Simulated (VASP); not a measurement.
Crystal: SbMo (rocksalt type).

```
Mo Sb
1.0
     0.00000    2.76024    2.76024
     2.76024    0.00000    2.76024
     2.76024    2.76024    0.00000
Mo Sb
1 1
Direct
  0.00000 0.00000 0.00000
  0.50000 0.50000 0.50000
```

Base run:

| Item | Value |
| --- | --- |
| Program | VASP 6.6.1 |
| Functional | r2SCAN |
| Potentials or basis | VASP PAW PBE potentials, release 64 (Mo_sv, Sb) |
| Cutoff | 440 eV |
| k mesh | 10 × 10 × 10 |
| Occupations | fermi-dirac, width 0.03 eV |
| Spin | no spin polarisation |

Its results: band gap on the k mesh zero (an odd number of electrons rules out a gap without spin polarisation); pressure -1.7 GPa.

Task: The run is repeated on the same cell with these changes: functional from r2SCAN to PBE; cutoff from 440 eV to 400 eV. What comes out?

Result: Band gap on the k mesh zero (an odd number of electrons rules out a gap without spin polarisation); pressure -0.4 GPa.

Caveats: spin-orbit coupling is left out, which moves the levels of the heavy elements; an odd number of electrons without spin polarisation forces a metal; a magnetic or distorted state may lie lower; the PAW data sets were made with another functional, which shifts forces and pressure a little (at least some runs).

Of two timed runs behind this (inputs of 2 atoms), the shorter needed 35 s of wall time and the longer 3.2 min, on one MPI rank of Intel Xeon (Emerald Rapids). Launch command: `mpirun -np 1 vasp_std > vasp.out`. The hosts were shared with other jobs, which can slow a run.
